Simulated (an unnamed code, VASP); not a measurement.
HfO2: VASP beside the unnamed code

```
CELL_PARAMETERS angstrom
5.16092 0.00000 -0.00534
0.00000 5.21212 0.00000
-0.89310 0.00000 5.27690
ATOMIC_POSITIONS crystal
Hf 0.27573 0.45706 0.70837
Hf 0.72427 0.95706 0.79163
Hf 0.72427 0.54294 0.29163
Hf 0.27573 0.04294 0.20837
O 0.44918 0.74279 0.97665
O 0.55082 0.24279 0.52335
O 0.55082 0.25721 0.02335
O 0.44918 0.75721 0.47665
O 0.06712 0.32865 0.34842
O 0.93288 0.82865 0.15158
O 0.93288 0.67135 0.65158
O 0.06712 0.17135 0.84842
```

Alike in both runs: functional PBE; k mesh 4 × 4 × 4; occupations gaussian, width 0.02 eV; no spin polarisation.

The unnamed code relaxed the structure, and its values are those at the end. VASP's run is a single point on that final structure, the one shown.

|  | VASP | unnamed code |
| --- | --- | --- |
| version | VASP 6.6.1 | unnamed code |
| potentials or method | VASP PAW PBE potentials, release 64 (Hf_pv, O) | scalar-relativistic, plane waves, PAW |
| plane-wave cutoff (eV) | 520 | 420 |
| valence electrons in the cell | 88 | 152 |

The unnamed code gave:

* gap on the k mesh at the Fermi level (eV): 4.04
* least direct gap on the mesh (eV): 4.13
* pressure (GPa): 0.0
* rms of the force components (eV/Å): 0.001

Problem. Which values does VASP return?

Solution. gap on the k mesh at the Fermi level (eV): 4.00; least direct gap on the mesh (eV): 4.08; pressure (GPa): -3.0; rms of the force components (eV/Å): 0.033.

VASP's potentials hold 88 valence electrons a cell and the unnamed code's 152, so a difference there can come from the potentials and not from the codes.

Spin-orbit coupling is off throughout.

Run times:

- unnamed code: 28 s of wall time on 8 threads of an Arm Neoverse V2, started by `dft run input.yaml --threads 8 --pin off --max-ram 16384MiB --backend cpu --events-out ev --progress --plain --runs-dir out`.

Each run was timed once on a host shared with other jobs, which can slow it. The unnamed code's time covers its whole relaxation, of 7 steps. The unnamed code was a development build.
